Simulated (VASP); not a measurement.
# AlNi in VASP: further runs, part 2 of 2

VASP 6.6.1. The steps go on from the part before.

### 3 Single point, PBE

This run uses another cell than the first one.

INCAR reads:

```
PREC = Accurate
ENCUT = 520
EDIFF = 1E-6
ISMEAR = -1
SIGMA = 0.1
LREAL = F
LASPH = T
NELM = 100
ALGO = Normal
ISIF = 2
LWAVE = F
LCHARG = T
LDIPOL = T
IDIPOL = 3
DIPOL = 0.5 0.5 0.500
GGA = PE
LELF = T
LVHAR = T
LVACPOTAV = T
NBANDS = 36
```

KPOINTS reads:

```
Automatic mesh
0
Gamma
  13 9 1
```

POSCAR reads:

```
AlNi
1.0
    2.8935740661      0.0000000000      0.0000000000
    0.0000000000      4.0921316880      0.0000000000
    0.0000000000      0.0000000000     22.1382000000
Ni Al
4 4
Direct
    0.7500000000      0.0000000000      0.3613663818
    0.7500000000      0.5000000000      0.4537887936
    0.7500000000      0.0000000000      0.5462112059
    0.7500000000      0.5000000000      0.6386336182
    0.2500000000      0.5000000000      0.3613663818
    0.2500000000      0.0000000000      0.4537887936
    0.2500000000      0.5000000000      0.5462112059
    0.2500000000      0.0000000000      0.6386336182
```

Potentials or basis: VASP PAW PBE potentials, release 64 (Ni, Al).

Started as:

```sh
cat potpaw_PBE.64/Ni/POTCAR potpaw_PBE.64/Al/POTCAR > POTCAR
mpirun -np 1 vasp_std > vasp.out
```

OUTCAR:

```text
PREC = Accurate
   ENCUT = 520
   EDIFF = 1E-6
   ISMEAR = -1
   LREAL = F
   LASPH = T
   NELM = 100
   ISIF = 2
   GGA = PE

 ion  position               nearest neighbor table
   1  0.750  0.000  0.361-   6 2.51   6 2.51   5 2.51   5 2.51   5 2.51   5 2.51   2 2.89   2 2.89

   2  0.750  0.500  0.454-   5 2.51   5 2.51   6 2.51   6 2.51   6 2.51   6 2.51   7 2.51   7 2.51
                             1 2.89   1 2.89   3 2.89   3 2.89
   3  0.750  0.000  0.546-   7 2.51   7 2.51   7 2.51   7 2.51   8 2.51   8 2.51   6 2.51   6 2.51
                             4 2.89   4 2.89   2 2.89   2 2.89
   4  0.750  0.500  0.639-   8 2.51   8 2.51   8 2.51   8 2.51   7 2.51   7 2.51   3 2.89   3 2.89

   5  0.250  0.500  0.361-   2 2.51   2 2.51   1 2.51   1 2.51   1 2.51   1 2.51   6 2.89   6 2.89

   6  0.250  0.000  0.454-   1 2.51   1 2.51   2 2.51   2 2.51   2 2.51   2 2.51   3 2.51   3 2.51
                             5 2.89   5 2.89   7 2.89   7 2.89
   7  0.250  0.500  0.546-   3 2.51   3 2.51   3 2.51   3 2.51   4 2.51   4 2.51   2 2.51   2 2.51
                             8 2.89   8 2.89   6 2.89   6 2.89
   8  0.250  0.000  0.639-   4 2.51   4 2.51   4 2.51   4 2.51   3 2.51   3 2.51   7 2.89   7 2.89

  LATTYP: Found a simple orthorhombic cell.
 ALAT       =     2.8935740661
 B/A-ratio  =     1.4142135624
 C/A-ratio  =     7.6508150454

  Lattice vectors:

 A1 = (   2.8935740661,   0.0000000000,   0.0000000000)
 A2 = (   0.0000000000,   4.0921316880,   0.0000000000)
 A3 = (   0.0000000000,   0.0000000000,  22.1382000000)

Analysis of symmetry for initial positions (statically):
=====================================================================
 Subroutine PRICEL returns:
 Original cell was already a primitive cell.

 Routine SETGRP: Setting up the symmetry group for a
 simple orthorhombic supercell.

 Subroutine GETGRP returns: Found  8 space group operations
 (whereof  2 operations were pure point group operations)
 out of a pool of  8 trial point group operations.

[... 156 lines left out ...]
   IVDW    =     0    specifies the selected vdW correction
   LEPSILON=     F    determine dielectric tensor
   LRPA    =     F    only Hartree local field effects (RPA)
 non-spin polarized calculation
  energy-cutoff  :      520.00
  volume of cell :      262.14
 maximum number of plane-waves:      7131
 NGX is ok and might be reduce to    24

 dipolmoment           0.000000      0.000000     -0.000000 electrons x Angstroem

 number of electron      52.0000054 magnetization

 dipolmoment           0.000000      0.000000      0.000000 electrons x Angstroem

 Free energy of the ion-electron system (eV)
  ---------------------------------------------------
  ext. energy  EPLUGINS =         0.00000000
  ---------------------------------------------------
  free energy    TOTEN  =       -39.79198901 eV

  energy without entropy =      -39.65187524  energy(sigma->0) =      -39.72193212

 E-fermi :   0.6229     XC(G=0):  -5.3406

 val. band max:        0.5868324820   @ k =   0.3846   0.3333   0.0000
 cond. band min:       0.6318177430   @ k =   0.2308   0.3333   0.0000
 fundamental gap:      0.0449852610
 Fermi energy:         0.6228708159

 k-point     1 :       0.0000    0.0000    0.0000
  band No.  band energies     occupation
      1      -9.9178      2.00000
      2      -8.5026      2.00000
      3      -6.5369      2.00000
      4      -4.7876      2.00000
      5      -2.9501      2.00000
      6      -2.6597      2.00000
[... 925 lines left out ...]
     35       6.9833      0.00000
     36       6.9835      0.00000

 [... further k-points ...]

------------------------ aborting loop because EDIFF is reached ----------------------------------------

  FORCE on cell =-STRESS in cart. coord.  units (eV):
  Direction    XX          YY          ZZ          XY          YZ          ZX
  --------------------------------------------------------------------------------------
  -------------------------------------------------------------------------------------
  Total       -4.8487526     -3.5168171     -0.6852403      0.0000000      0.0000000      0.0000000
  in kB      -29.6356253    -21.4948219     -4.1881955      0.0000000      0.0000000      0.0000000
  external PRESSURE =     -18.4395476 kB  Pullay stress =       0.0000000 kB

 VOLUME and BASIS-vectors are now :
 -----------------------------------------------------------------------------
  energy-cutoff  :      520.00
  volume of cell :      262.14
      direct lattice vectors                 reciprocal lattice vectors
     2.893574066  0.000000000  0.000000000     0.345593366  0.000000000  0.000000000
     0.000000000  4.092131688  0.000000000     0.000000000  0.244371412  0.000000000
     0.000000000  0.000000000 22.138200000     0.000000000  0.000000000  0.045170791

 POSITION                                       TOTAL-FORCE (eV/Angst)
 -----------------------------------------------------------------------------------
      2.17018      0.00000      8.00000         0.000000     -0.000000      0.594769
      2.17018      2.04607     10.04607         0.000000      0.000000      0.316137
      2.17018      0.00000     12.09213         0.000000      0.000000     -0.316137
      2.17018      2.04607     14.13820         0.000000      0.000000     -0.594769
      0.72339      2.04607      8.00000         0.000000      0.000000     -0.467786
      0.72339      0.00000     10.04607         0.000000      0.000000     -0.362176
      0.72339      2.04607     12.09213         0.000000      0.000000      0.362176
      0.72339      0.00000     14.13820         0.000000      0.000000      0.467786
 -----------------------------------------------------------------------------------
    total drift:                                0.000000      0.000000      0.000007

  FREE ENERGIE OF THE ION-ELECTRON SYSTEM (eV)
  ---------------------------------------------------
  free  energy   TOTEN  =       -39.7919890131 eV

  energy  without entropy=      -39.6518752359  energy(sigma->0) =      -39.72193212

 vacuum level on the upper side and lower side of the slab         5.482         5.482
```

OSZICAR:

```text
N       E                     dE             d eps       ncg     rms          rms(c)
DAV:   1     0.319774980448E+03    0.31977E+03   -0.20955E+04  2520   0.130E+03
DAV:   2    -0.232643783300E+02   -0.34304E+03   -0.33013E+03  2644   0.302E+02
DAV:   3    -0.450635218175E+02   -0.21799E+02   -0.21263E+02  2924   0.106E+02
[... 19 lines left out ...]
DAV:  23    -0.397919831634E+02   -0.26027E-04   -0.20888E-06  2052   0.104E-02    0.228E-03
DAV:  24    -0.397919852901E+02   -0.21267E-05   -0.37051E-07  1872   0.465E-03    0.828E-04
DAV:  25    -0.397919874694E+02   -0.21793E-05   -0.18868E-07  1820   0.391E-03    0.403E-04
DAV:  26    -0.397919888172E+02   -0.13478E-05   -0.75273E-08  1708   0.156E-03    0.310E-04
DAV:  27    -0.397919890131E+02   -0.19591E-06   -0.16517E-08  1692   0.112E-03
   1 F= -.39791989E+02 E0= -.39721932E+02  d E =-.140114E+00
```

stdout:

```text
POSCAR found type information on POSCAR NiAl
 POSCAR found :  2 types and       8 ions
 scaLAPACK will be used
 LDA part: xc-table for (Slater+PW92), standard interpolation
 POSCAR, INCAR and KPOINTS ok, starting setup
 FFT: planning ... GRIDC
 FFT: planning ... GRID_SOFT
 FFT: planning ... GRID
 WAVECAR not read
 entering main loop
 -----------------------------------------------------------------------------
|                                                                             |
|           W    W    AA    RRRRR   N    N  II  N    N   GGGG   !!!           |
|           W    W   A  A   R    R  NN   N  II  NN   N  G    G  !!!           |
|           W    W  A    A  R    R  N N  N  II  N N  N  G       !!!           |
|           W WW W  AAAAAA  RRRRR   N  N N  II  N  N N  G  GGG   !            |
|           WW  WW  A    A  R   R   N   NN  II  N   NN  G    G                |
|           W    W  A    A  R    R  N    N  II  N    N   GGGG   !!!           |
|                                                                             |
|     Did not find any points to average over, which means that no vacuum     |
|     field-free region was found. Please increase the size of  your cell     |
|     in the dimension of the dipole correction to obtain accurate            |
|     workfunction values.                                                    |
|                                                                             |
 -----------------------------------------------------------------------------
```

It took 6.6 min on 1 thread of Intel Xeon Platinum 8488C (Sapphire Rapids), shared host; peak memory 0.5 GiB.

What came out:

* Free energy: -39.7920 eV
* Largest force: 0.595 eV/Å
* Band gap on the k mesh: zero (bands 26 and 27 overlap by 1.26 eV)

Forces in eV/Å, atoms in the order of the input:
```
Ni   0.000  0.000  0.595
Ni   0.000  0.000  0.316
Ni   0.000  0.000 -0.316
Ni   0.000  0.000 -0.595
Al   0.000  0.000 -0.468
Al   0.000  0.000 -0.362
Al   0.000  0.000  0.362
Al   0.000  0.000  0.468
```

Spin polarisation is off, so any magnetic state and its effect on volume and gap are missing.

### 4 Relaxation of the atoms, PBE

This run uses another cell than the first one.

INCAR reads:

```
PREC = Accurate
ENCUT = 520
EDIFF = 1E-7
ISMEAR = -1
SIGMA = 0.1
LREAL = False
LASPH = True
NELM = 80
ALGO = Normal
ISIF = 2
LWAVE = False
LCHARG = False
LDIPOL = True
IDIPOL = 3
DIPOL = 0.5 0.5 0.500
GGA = PE
IBRION = 2
NSW = 60
EDIFFG = -0.01
KPAR = 4
```

KPOINTS is that of step 3.

POSCAR is that of step 3.

Potentials or basis: VASP PAW PBE potentials, release 64 (Ni, Al).

Started as:

```sh
cat potpaw_PBE.64/Ni/POTCAR potpaw_PBE.64/Al/POTCAR > POTCAR
mpirun -np 4 vasp_std > vasp.out
```

OUTCAR:

```text
PREC = Accurate
   ENCUT = 520
   EDIFF = 1E-7
   ISMEAR = -1
   LREAL = False
   LASPH = True
   NELM = 80
   ISIF = 2
   GGA = PE
   IBRION = 2
   NSW = 60
   EDIFFG = -0.01

 ion  position               nearest neighbor table
   1  0.750  0.000  0.361-   6 2.51   6 2.51   5 2.51   5 2.51   5 2.51   5 2.51   2 2.89   2 2.89

   2  0.750  0.500  0.454-   5 2.51   5 2.51   6 2.51   6 2.51   6 2.51   6 2.51   7 2.51   7 2.51
                             1 2.89   1 2.89   3 2.89   3 2.89
   3  0.750  0.000  0.546-   7 2.51   7 2.51   7 2.51   7 2.51   8 2.51   8 2.51   6 2.51   6 2.51
                             4 2.89   4 2.89   2 2.89   2 2.89
   4  0.750  0.500  0.639-   8 2.51   8 2.51   8 2.51   8 2.51   7 2.51   7 2.51   3 2.89   3 2.89

   5  0.250  0.500  0.361-   2 2.51   2 2.51   1 2.51   1 2.51   1 2.51   1 2.51   6 2.89   6 2.89

   6  0.250  0.000  0.454-   1 2.51   1 2.51   2 2.51   2 2.51   2 2.51   2 2.51   3 2.51   3 2.51
                             5 2.89   5 2.89   7 2.89   7 2.89
   7  0.250  0.500  0.546-   3 2.51   3 2.51   3 2.51   3 2.51   4 2.51   4 2.51   2 2.51   2 2.51
                             8 2.89   8 2.89   6 2.89   6 2.89
   8  0.250  0.000  0.639-   4 2.51   4 2.51   4 2.51   4 2.51   3 2.51   3 2.51   7 2.89   7 2.89

  LATTYP: Found a simple orthorhombic cell.
 ALAT       =     2.8935740661
 B/A-ratio  =     1.4142135624
 C/A-ratio  =     7.6508150454

  Lattice vectors:
[... 205 lines left out ...]
  in kB      -29.6313438    -21.4906523     -4.1837177      0.0000000      0.0000000      0.0000000
  external PRESSURE =     -18.4352379 kB  Pullay stress =       0.0000000 kB
[... 323 lines left out ...]
--------------------------------------- Ionic step        9  -------------------------------------------

 number of electron      52.0000020 magnetization

 dipolmoment           0.000000      0.000000      0.000000 electrons x Angstroem

 Free energy of the ion-electron system (eV)
  ---------------------------------------------------
  ext. energy  EPLUGINS =         0.00000000
  ---------------------------------------------------
  free energy    TOTEN  =       -39.89976696 eV

  energy without entropy =      -39.76254730  energy(sigma->0) =      -39.83115713

 E-fermi :   0.7041     XC(G=0):  -5.3366

 val. band max:        0.6925554960   @ k =   0.0000   0.4444   0.0000
 cond. band min:       0.7224670313   @ k =   0.3846   0.2222   0.0000
 fundamental gap:      0.0299115353
 Fermi energy:         0.7040989212

 k-point     1 :       0.0000    0.0000    0.0000
  band No.  band energies     occupation
      1      -9.7977      2.00000
      2      -8.3899      2.00000
      3      -6.4784      2.00000
      4      -4.7662      2.00000
      5      -2.7870      2.00000
      6      -2.5880      2.00000
[... 805 lines left out ...]
     30       4.1204      0.00000
     31       4.9645      0.00000

 [... further k-points ...]

------------------------ aborting loop because EDIFF is reached ----------------------------------------

 vacuum level on the upper side and lower side of the slab       (xc-potential included)        -0.008        -0.008

  FORCE on cell =-STRESS in cart. coord.  units (eV):
  Direction    XX          YY          ZZ          XY          YZ          ZX
  --------------------------------------------------------------------------------------
  -------------------------------------------------------------------------------------
  Total       -4.5104573     -4.3153803     -0.0322457     -0.0000000      0.0000000     -0.0000000
  in kB      -27.5679608    -26.3756483     -0.1970859     -0.0000000      0.0000000     -0.0000000
  external PRESSURE =     -18.0468983 kB  Pullay stress =       0.0000000 kB
[... 23 lines left out ...]
  FREE ENERGIE OF THE ION-ELECTRON SYSTEM (eV)
  ---------------------------------------------------
  free  energy   TOTEN  =       -39.8997669606 eV

  energy  without entropy=      -39.7625472967  energy(sigma->0) =      -39.83115713

 reached required accuracy - stopping structural energy minimisation

 vacuum level on the upper side and lower side of the slab         5.422         5.422
```

OSZICAR:

```text
N       E                     dE             d eps       ncg     rms          rms(c)
DAV:   1     0.322850252343E+03    0.32285E+03   -0.21167E+04  2170   0.151E+03
DAV:   2    -0.238520202692E+02   -0.34670E+03   -0.33911E+03  2282   0.346E+02
[... 122 lines left out ...]
DAV:   2    -0.398998399175E+02   -0.89960E-04   -0.76034E-04  3244   0.575E-01    0.944E-02
DAV:   3    -0.398997703788E+02    0.69539E-04   -0.27061E-04  3017   0.421E-01    0.182E-02
DAV:   4    -0.398997679710E+02    0.24078E-05   -0.34775E-05  2929   0.519E-02    0.911E-03
DAV:   5    -0.398997680229E+02   -0.51829E-07   -0.12763E-05  2998   0.442E-02    0.990E-03
DAV:   6    -0.398997670293E+02    0.99359E-06   -0.67358E-06  3047   0.341E-02    0.363E-03
DAV:   7    -0.398997669606E+02    0.68719E-07   -0.48736E-07  2330   0.962E-03
   9 F= -.39899767E+02 E0= -.39831157E+02  d E =-.139365E-03
```

CONTCAR:

```text
AlNi
   1.00000000000000
     2.8935740660999998    0.0000000000000000    0.0000000000000000
     0.0000000000000000    4.0921316880000003    0.0000000000000000
     0.0000000000000000    0.0000000000000000   22.1382000000000012
  Ni              Al
     4     4
Direct
     0.7500000000000000    0.0000000000000000    0.3655160378364347
     0.7500000000000000    0.5000000000000000    0.4554201248226482
     0.7500000000000000    0.0000000000000000    0.5445798746773501
     0.7500000000000000    0.5000000000000000    0.6344839621635652
     0.2500000000000000    0.5000000000000000    0.3580607964311080
     0.2500000000000000    0.0000000000000000    0.4530315292483796
     0.2500000000000000    0.5000000000000000    0.5469684702516185
     0.2500000000000000    0.0000000000000000    0.6419392035688921

  0.00000000E+00  0.00000000E+00  0.00000000E+00
  0.00000000E+00  0.00000000E+00  0.00000000E+00
  0.00000000E+00  0.00000000E+00  0.00000000E+00
  0.00000000E+00  0.00000000E+00  0.00000000E+00
  0.00000000E+00  0.00000000E+00  0.00000000E+00
  0.00000000E+00  0.00000000E+00  0.00000000E+00
  0.00000000E+00  0.00000000E+00  0.00000000E+00
  0.00000000E+00  0.00000000E+00  0.00000000E+00
```

Run time: 11 min. Hardware: 4 MPI ranks of AMD EPYC 7R13 (Zen 3), shared host; peak memory 0.5 GiB.

What came out:

```
Free energy                  : -39.8998 eV
Energy gained by relaxing    : 13.5 meV/atom
Ionic steps                  : 9
Largest force after relaxing : 0.007 eV/Å
Band gap on the k mesh       : zero (bands 26 and 27 overlap by 1.22 eV)
```

Forces in eV/Å, atoms in the order of the input:
```
Ni   0.000  0.000  0.000
Ni   0.000  0.000 -0.007
Ni   0.000  0.000  0.007
Ni   0.000  0.000  0.000
Al   0.000  0.000  0.007
Al   0.000  0.000 -0.004
Al   0.000  0.000  0.004
Al   0.000  0.000 -0.007
```

Step by step:
```tsv
step	energy change (eV)	largest force (eV/Å)	pressure (GPa)
1	0.0000	0.5948	-1.84
2	-0.0631	0.3895	-1.86
3	-0.1009	0.2296	-1.79
4	-0.1012	0.1948	-1.80
5	-0.1057	0.0734	-1.84
6	-0.1062	0.0513	-1.85
7	-0.1069	0.0416	-1.84
8	-0.1076	0.0214	-1.81
9	-0.1078	0.0069	-1.80
```

Final structure:
```
Ni Al
1.0
     2.89357    0.00000    0.00000
     0.00000    4.09213    0.00000
     0.00000    0.00000   22.13820
Ni Al
4 4
Direct
  0.75000 0.00000 0.36552
  0.75000 0.50000 0.45542
  0.75000 0.00000 0.54458
  0.75000 0.50000 0.63448
  0.25000 0.50000 0.35806
  0.25000 0.00000 0.45303
  0.25000 0.50000 0.54697
  0.25000 0.00000 0.64194
```

Spin polarisation is off, so any magnetic state and its effect on volume and gap are missing.

### 5 Summary

```csv
task,cell,gap on the mesh (eV),largest force (eV/Å)
single point,"a = 2.894, b = 4.092, c = 19.289 Å, 8 atoms, atomic positions A",none,0.01
single point,"a = 2.894, b = 4.092, c = 22.138 Å, 8 atoms, atomic positions B",none,0.59
relaxation of the atoms,"atoms relaxed from a = 2.894, b = 4.092, c = 22.138 Å, 8 atoms, atomic positions B",none,0.01
```

Alike in all rows: level PBE; potentials or basis VASP PAW PBE potentials, release 64 (Ni, Al); no spin polarisation; k mesh 13 × 9 × 1; cutoff (eV) 520; smearing fermi-dirac 0.1 eV.

Total energies depend on the potentials used, so only differences within one code and one set of settings carry meaning.

The gap in the log of VASP goes by the Fermi energy; the results here count the filled bands.